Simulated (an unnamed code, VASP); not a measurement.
## Two plane-wave programs on SrCl2

The input POSCAR:

```
SrCl2
1.0
    4.5985235080      0.0000000000      0.0000000000
   -2.2992617540      3.9824381778      0.0000000000
    0.0000000000      0.0000000000      5.5960650195
Sr Cl
1 2
Direct
    0.0000000000      0.0000000000      0.0000000000
    0.3333333333      0.6666666667      0.2318369606
    0.6666666667      0.3333333333      0.7681630394
```

Contents of INCAR.step1:

```
SYSTEM = SrCl2
PREC = Accurate
ENCUT = 520
EDIFF = 1E-5
ISMEAR = 0
SIGMA = 0.01
LREAL = .FALSE.
LASPH = .TRUE.
NELM = 80
ALGO = Normal
ISIF = 2
LWAVE = .TRUE.
GGA = PE
NBANDS = 19
KPAR = 4
```

Contents of INCAR.step2:

```
SYSTEM = SrCl2
PREC = Accurate
ENCUT = 520
EDIFF = 1E-7
ISMEAR = 0
SIGMA = 0.01
LREAL = .FALSE.
LASPH = .TRUE.
NELM = 80
ALGO = Normal
ISIF = 2
LWAVE = .FALSE.
LCHARG = .TRUE.
GGA = PE
LHFCALC = .TRUE.
HFSCREEN = 0.2079
PRECFOCK = Normal
LVHAR = .TRUE.
ISTART = 1
NBANDS = 19
KPAR = 4
```

The input KPOINTS:

```
regular mesh
0
G
  6 6 4
  0 0 0
```

Input for the unnamed code:

```yaml
crystal:
  lattice:
    - [4.598523508, 0.0, 0.0]
    - [-2.299261754, 3.9824381778, 0.0]
    - [0.0, 0.0, 5.5960650195]
  atoms:
    - { symbol: Sr, position: [0.0, 0.0, 0.0] }
    - { symbol: Cl, position: [0.3333333333, 0.6666666667, 0.2318369606] }
    - { symbol: Cl, position: [0.6666666667, 0.3333333333, 0.7681630394] }
kpoints:
  mp_grid: { grid: [6, 6, 4] }
  band_path:
    path:
      - [0.0, 0.0, 0.0]
      - [0.5, 0.0, 0.0]
      - [0.3333333333, 0.3333333333, 0.0]
      - [0.0, 0.0, 0.5]
      - [0.5, 0.0, 0.5]
      - [0.3333333333, 0.3333333333, 0.5]
    npoints: 1
hamiltonian:
  xc: hse06
scf:
  occupations: { method: fixed }
  n_extra_bands: 4
output:
  forces: true
  stress: true
  eigenvalues: true
```

Change from the starting cell: biaxial_xy strain +4.3%.

Alike in both runs: task single point; functional HSE06; k mesh 6 × 6 × 4; no spin polarisation.

|  | VASP | unnamed code |
| --- | --- | --- |
| version | VASP 6.6.1 | unnamed code |
| potentials or method | VASP PAW PBE potentials, release 64 (Sr_sv, Cl) | plane waves, PAW |
| plane-wave cutoff (eV) | 520 | 420 |
| occupations | gaussian, width 0.01 eV | fixed |
| valence electrons in the cell | 24 | 24 |

The unnamed code gave:

```
gap on the k mesh at the Fermi level (eV)                     : 6.14
pressure (GPa)                                                : -0.9
traceless stress, the component that is largest in VASP (GPa) : 1.25
rms of the force components (eV/Å)                            : 0.020
```

Which values does VASP return?

gap on the k mesh at the Fermi level (eV): 6.13; pressure (GPa): -0.9; traceless stress, the component that is largest in VASP (GPa): 1.21; rms of the force components (eV/Å): 0.013.

Atom by atom the forces differ by 0.007 eV/Å (rms over components). The unnamed code's warnings: stress exchange threshold loose, stress scf threshold loose.
